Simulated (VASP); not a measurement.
# ZnS (P1) in VASP: single point with LDA

Aim: the single point of ZnS with LDA.

Everything below comes from runs of VASP 6.6.1. Logs are shortened: lines on timing, memory, paths and dates and some standing lists are left out, and cuts for length are marked.

**1. The cell of the first run**

The typed cell holds 6 atoms: a = 3.825 Å, b = 3.825 Å, c = 9.400 Å, α = 87.67°, β = 85.33°, γ = 60.00°.

**2. Single point, LDA (the part above a cut slid along it)**

The input, INCAR:

```
PREC = Accurate ; ENCUT = 520
EDIFF = 1E-6 ; ISMEAR = 0
SIGMA = 0.05 ; LREAL = False
LASPH = True ; NELM = 60
ALGO = Normal ; ISIF = 2
LWAVE = False ; LCHARG = True
LELF = True ; LVHAR = True
NBANDS = 36
```

The input, KPOINTS:

```
Automatic mesh
0
Gamma
  8 8 3
```

The input, POSCAR:

```
ZnS
1.0
    2.7046500000     -2.7046500000      0.0000000000
    2.7046500000      0.0000000000     -2.7046500000
    5.9502300000      4.8683700000      5.4093000000
Zn S
3 3
Direct
    0.6416600000      0.6666666667      0.1250333333
   -0.1583400000      0.0000000000      0.7917000000
    0.2416600000      0.3333333333      0.4583666667
    0.4916600000      0.6666666667      0.8750333333
    0.8916600000      1.0000000000      0.5417000000
    0.2916600000      0.3333333333      0.2083666667
```

Potentials or basis: VASP PAW LDA potentials, release 64 (Zn, S).

Launch:

```bash
$ cat potpaw_LDA.64/Zn/POTCAR potpaw_LDA.64/S/POTCAR > POTCAR
$ mpirun -np 1 vasp_std > vasp.out
```

OUTCAR:

```text
PREC = Accurate
   ENCUT = 520
   EDIFF = 1E-6
   ISMEAR = 0
   LREAL = False
   LASPH = True
   NELM = 60
   ISIF = 2

 ion  position               nearest neighbor table
   1  0.642  0.667  0.125-   6 2.34   6 2.34   6 2.34   4 2.46
   2  0.842  0.000  0.792-   4 2.34   4 2.34   5 2.34   4 2.34
   3  0.242  0.333  0.458-   5 2.34   5 2.34   5 2.34   6 2.34
   4  0.492  0.667  0.875-   2 2.34   2 2.34   2 2.34   1 2.46
   5  0.892  0.000  0.542-   3 2.34   3 2.34   3 2.34   2 2.34
   6  0.292  0.333  0.208-   1 2.34   3 2.34   1 2.34   1 2.34

  LATTYP: Found a base centered monoclinic cell.
 ALAT       =     3.8249527115
 B/A-ratio  =     1.7320508076
 C/A-ratio  =     2.4576411455
 COS(beta)  =    -0.0813788459

  Lattice vectors:

 A1 = (   0.0000000000,   2.7046500000,  -2.7046500000)
 A2 = (  -2.7046500000,   0.0000000000,   2.7046500000)
 A3 = (   5.9502300000,   4.8683700000,   5.4093000000)

Analysis of symmetry for initial positions (statically):
=====================================================================
 Subroutine PRICEL returns:
 Original cell was already a primitive cell.

 Routine SETGRP: Setting up the symmetry group for a
 base centered monoclinic supercell.

 Subroutine GETGRP returns: Found  1 space group operations
 (whereof  1 operations were pure point group operations)
 out of a pool of  4 trial point group operations.

The static configuration has the point symmetry C_1 .

Analysis of symmetry for dynamics (positions and initial velocities):
=====================================================================
 Subroutine PRICEL returns:
 Original cell was already a primitive cell.

 Routine SETGRP: Setting up the symmetry group for a
 base centered monoclinic supercell.

 Subroutine GETGRP returns: Found  1 space group operations
 (whereof  1 operations were pure point group operations)
 out of a pool of  4 trial point group operations.

The dynamic configuration has the point symmetry C_1 .

 Subroutine INISYM returns: Found  1 space group operations
 (whereof  1 operations are pure point group operations),
 and found     1 'primitive' translations

----------------------------------------------------------------------------------------

                                     Primitive cell

  volume of cell :     118.7092

  direct lattice vectors                    reciprocal lattice vectors
     2.704650000 -2.704650000  0.000000000     0.110920082 -0.258813525  0.110920082
     2.704650000  0.000000000 -2.704650000     0.123244536  0.123244536 -0.246489071
     5.950230000  4.868370000  5.409300000     0.061622268  0.061622268  0.061622268

  length of vectors
     3.824952711  3.824952711  9.400361163     0.302640000  0.301886226  0.106732899

  position of ions in fractional coordinates (direct lattice)
     0.641660000  0.666666667  0.125033333
     0.841660000  0.000000000  0.791700000
     0.241660000  0.333333333  0.458366667
     0.491660000  0.666666667  0.875033333
     0.891660000  0.000000000  0.541700000
     0.291660000  0.333333333  0.208366667

  ion indices of the primitive-cell ions
   primitive index   ion index
                 1           1
                 2           2
                 3           3
                 4           4
                 5           5
                 6           6

----------------------------------------------------------------------------------------

 KPOINTS: Automatic mesh

Automatic generation of k-mesh.
 Grid dimensions read from file:
 generate k-points for:    8    8    3

 Generating k-lattice:

  Cartesian coordinates                     Fractional coordinates (reciprocal lattice)
     0.013865010 -0.032351691  0.013865010     0.125000000  0.000000000 -0.000000000
     0.015405567  0.015405567 -0.030811134     0.000000000  0.125000000  0.000000000
     0.020540756  0.020540756  0.020540756     0.000000000  0.000000000  0.333333333

  Length of vectors
     0.037830000  0.037735778  0.035577633

  Shift w.r.t. Gamma in fractional coordinates (k-lattice)
     0.000000000  0.000000000  0.000000000

 Subroutine IBZKPT returns following result:
 ===========================================

 Found     98 irreducible k-points:

 Following reciprocal coordinates:
            Coordinates               Weight
  0.000000  0.000000  0.000000      1.000000
  0.125000  0.000000 -0.000000      2.000000
 -0.125000 -0.125000  0.000000      2.000000
  0.250000  0.000000 -0.000000      2.000000
 -0.250000 -0.250000  0.000000      2.000000
  0.375000  0.000000 -0.000000      2.000000
[... 16 lines left out ...]
  0.500000  0.250000 -0.000000      2.000000
 -0.375000  0.250000  0.000000      2.000000
 [... further k-points ...]
   k-points           NKPTS =     98   k-points in BZ     NKDIM =     98   number of bands    NBANDS=     36
   number of dos      NEDOS =    301   number of ions     NIONS =      6
   total plane-waves  NPLWV =  54880
   dimension x,y,z NGX =    28 NGY =   28 NGZ =   70
   dimension x,y,z NGXF=    56 NGYF=   56 NGZF=  140
   ions per type =               3   3
   NGX,Y,Z   is equivalent  to a cutoff of  12.17, 12.17, 12.38 a.u.
   NGXF,Y,Z  is equivalent  to a cutoff of  24.34, 24.34, 24.76 a.u.
 SYSTEM =  unknown system
   PREC   = accura    normal or accurate (medium, high low for compatibility)
   ISTART =      0    job   : 0-new  1-cont  2-samecut
   ICHARG =      2    charge: 1-file 2-atom 10-const
   ISPIN  =      1    spin polarized calculation?
   LNONCOLLINEAR =      F non collinear calculations
   LSORBIT =      F    spin-orbit coupling
   LASPH  =      T    aspherical Exc in radial PAW
   ENCUT  =  520.0 eV  38.22 Ry    6.18 a.u.   7.11  7.11 17.48*2*pi/ulx,y,z
   NELM   =     60;   NELMIN=  2; NELMDL= -5     # of ELM steps
   EDIFF  = 0.1E-05   stopping-criterion for ELM
   LREAL  =      F    real-space projection
   EDIFFG = 0.1E-04   stopping-criterion for IOM
   NSW    =      0    number of steps for IOM
   IBRION =     -1    ionic relax: 0-MD 1-quasi-New 2-CG
   NFREE  =      0    steps in history (QN), initial steepest desc. (CG)
   ISIF   =      2    stress and relaxation
   ISYM   =      2    0-nonsym 1-usesym 2-fastsym
   POTIM  = 0.5000    time-step for ionic-motion
   TEBEG  =    0.0;   TEEND  =   0.0 temperature during run
   PSTRESS=    0.0 pullay stress
   NELECT =      54.0000    total number of electrons
   NUPDOWN=      -1.0000    fix difference up-down
   EMIN   =  10.00;   EMAX   =-10.00  energy-range for DOS
   EFERMI =   0.00;   METHOD = LEGACY
   ISMEAR =     0;   SIGMA  =   0.05  broadening in eV -4-tet -1-fermi 0-gaus
   EFERMI_NEDOS =   21; number of points for ismear=-14 and -15
   IALGO  =     38    algorithm
   IMIX   =      4    mixing-type and parameters
     AMIX     =   0.40;   BMIX     =  1.00
     AMIX_MAG =   1.60;   BMIX_MAG =  1.00
  volume/ion in A,a.u.               =      19.78       133.51
  Fermi-wavevector in a.u.,A,eV,Ry     =   1.259055  2.379268 21.568210  1.585219
  Thomas-Fermi vector in A             =   2.392634
   LORBIT       =      0    0 simple, 1 ext, 2 COOP (PROOUT), +10 PAW based schemes
   GGA     = CA    functional components
   LHFCALC =     F    Hartree Fock is set to
   AEXX    =    0.0000 exact exchange contribution
   IVDW    =     0    specifies the selected vdW correction
   LEPSILON=     F    determine dielectric tensor
   LRPA    =     F    only Hartree local field effects (RPA)
 non-spin polarized calculation
 Gauss-broadening in eV      SIGMA  =   0.05
  energy-cutoff  :      520.00
  volume of cell :      118.71
 maximum number of plane-waves:      3216
   NGX = 15   NGY = 15   NGZ = 35

 number of electron      54.0000006 magnetization

 Free energy of the ion-electron system (eV)
  ---------------------------------------------------
  ext. energy  EPLUGINS =         0.00000000
  ---------------------------------------------------
  free energy    TOTEN  =       -24.30856590 eV

  energy without entropy =      -24.30856590  energy(sigma->0) =      -24.30856590

 E-fermi :   2.2751     XC(G=0): -10.0387

 val. band max:        2.0590517593   @ k =   0.0000   0.0000   0.0000
 cond. band min:       3.6605037556   @ k =   0.0000   0.0000   0.0000
 fundamental gap:      1.6014519963
 Fermi energy:         2.2751373558

 k-point     1 :       0.0000    0.0000    0.0000
  band No.  band energies     occupation
      1     -11.1771      2.00000
      2     -10.5451      2.00000
      3     -10.4010      2.00000
      4      -4.6288      2.00000
      5      -4.6245      2.00000
      6      -4.5988      2.00000
[... 28 lines left out ...]
     35       8.7082      0.00000
     36       8.9047      0.00000

 k-point     2 :       0.1250    0.0000   -0.0000
  band No.  band energies     occupation
      1     -11.0717      2.00000
      2     -10.4731      2.00000
      3     -10.3198      2.00000
      4      -4.6307      2.00000
      5      -4.6025      2.00000
      6      -4.5880      2.00000
[... 28 lines left out ...]
     35       8.6526      0.00000
     36       8.9604      0.00000

 k-point     3 :      -0.1250   -0.1250    0.0000
  band No.  band energies     occupation
      1     -11.0697      2.00000
      2     -10.4742      2.00000
      3     -10.3209      2.00000
      4      -4.6289      2.00000
      5      -4.6040      2.00000
      6      -4.5811      2.00000
[... 28 lines left out ...]
     35       8.5499      0.00000
     36       8.9267      0.00000

 k-point     4 :       0.2500    0.0000   -0.0000
  band No.  band energies     occupation
      1     -10.7903      2.00000
      2     -10.2969      2.00000
      3     -10.1136      2.00000
      4      -4.6302      2.00000
      5      -4.5565      2.00000
      6      -4.5459      2.00000
[... 28 lines left out ...]
     35       9.2388      0.00000
     36       9.3687      0.00000

 k-point     5 :      -0.2500   -0.2500    0.0000
  band No.  band energies     occupation
      1     -10.7819      2.00000
      2     -10.2918      2.00000
      3     -10.1286      2.00000
      4      -4.6233      2.00000
      5      -4.5596      2.00000
      6      -4.5363      2.00000
[... 655 lines left out ...]
 k-point    22 :       0.0000    0.2500    0.0000
  band No.  band energies     occupation
      1     -10.7887      2.00000
      2     -10.2870      2.00000
      3     -10.1293      2.00000
      4      -4.6310      2.00000
      5      -4.5472      2.00000
      6      -4.5379      2.00000
[... 28 lines left out ...]
     35       8.9580      0.00000
     36       9.2799      0.00000

 k-point    23 :       0.5000    0.2500   -0.0000
  band No.  band energies     occupation
      1     -10.2767      2.00000
      2     -10.0396      2.00000
      3      -9.8477      2.00000
      4      -4.5415      2.00000
      5      -4.4751      2.00000
      6      -4.4693      2.00000
[... 28 lines left out ...]
     35       9.6180      0.00000
     36       9.7137      0.00000

 k-point    24 :      -0.3750    0.2500    0.0000
  band No.  band energies     occupation
      1     -10.1421      2.00000
      2     -10.0011      2.00000
      3      -9.7917      2.00000
      4      -4.5417      2.00000
      5      -4.4778      2.00000
      6      -4.4547      2.00000
[... 28 lines left out ...]
     35       9.7069      0.00000
     36      10.6862      0.00000

 [... further k-points ...]
[... 5 lines left out ...]
  --------------------------------------------------------------------------------------
  -------------------------------------------------------------------------------------
  Total       -4.9974510     -2.6878479     -3.2106896      0.0842911      0.9176768     -0.9012750
  in kB      -67.4488670    -36.2769529    -43.3335669      1.1376472     12.3855662    -12.1641964
  external PRESSURE =     -49.0197956 kB  Pullay stress =       0.0000000 kB

 VOLUME and BASIS-vectors are now :
 -----------------------------------------------------------------------------
  energy-cutoff  :      520.00
  volume of cell :      118.71
      direct lattice vectors                 reciprocal lattice vectors
     2.704650000 -2.704650000  0.000000000     0.110920082 -0.258813525  0.110920082
     2.704650000  0.000000000 -2.704650000     0.123244536  0.123244536 -0.246489071
     5.950230000  4.868370000  5.409300000     0.061622268  0.061622268  0.061622268

 POSITION                                       TOTAL-FORCE (eV/Angst)
 -----------------------------------------------------------------------------------
      4.28254     -1.12676     -1.12676        -0.313778      0.129013     -0.112517
      6.98719      1.57789      4.28254        -0.044773      0.082467     -0.050780
      4.28254      1.57789      1.57789         0.006631      0.060459      0.048281
      8.33952      2.93022      2.93022         0.554248     -0.279303      0.135265
      5.63487      0.22557      2.93022        -0.017313     -0.068514     -0.035024
      2.93022      0.22557      0.22557        -0.185015      0.075879      0.014774
 -----------------------------------------------------------------------------------
    total drift:                               -0.001833      0.001146      0.000582

  FREE ENERGIE OF THE ION-ELECTRON SYSTEM (eV)
  ---------------------------------------------------
  free  energy   TOTEN  =       -24.3085659032 eV

  energy  without entropy=      -24.3085659032  energy(sigma->0) =      -24.30856590
```

Run time: 2.3 min. Hardware: 1 thread of Intel Xeon 6975P-C (Granite Rapids), shared host; peak memory 0.41 GiB.

What came out:

| Property | Result |
| --- | --- |
| Free energy | -24.3086 eV |
| Pressure | -4.9 GPa |
| Largest force | 0.635 eV/Å |
| Band gap on the k mesh | 1.60 eV |

Forces in eV/Å, atoms in the order of the input:
```
Zn  -0.314  0.129 -0.113
Zn  -0.045  0.082 -0.051
Zn   0.007  0.060  0.048
S    0.554 -0.279  0.135
S   -0.017 -0.069 -0.035
S   -0.185  0.076  0.015
```

Levels at points of the mesh, in eV from the valence-band top:
| k point | band 25 | band 26 | band 27 | band 28 | band 29 | band 30 |
| --- | --- | --- | --- | --- | --- | --- |
| (0.00, 0.00, 0.00) | -0.32 | -0.18 | 0.00 | 1.60 | 3.02 | 3.12 |
| (0.50, 0.00, 0.00) | -1.77 | -1.38 | -1.34 | 2.60 | 3.53 | 3.94 |
| (0.50, 0.50, 0.00) | -1.77 | -1.41 | -1.35 | 3.06 | 3.59 | 3.83 |
| (0.00, 0.50, 0.00) | -2.02 | -1.39 | -1.32 | 2.98 | 3.49 | 3.85 |

Caveat: the cell differs from its parent crystal (the part above a cut slid along it); the cell stands under tension.
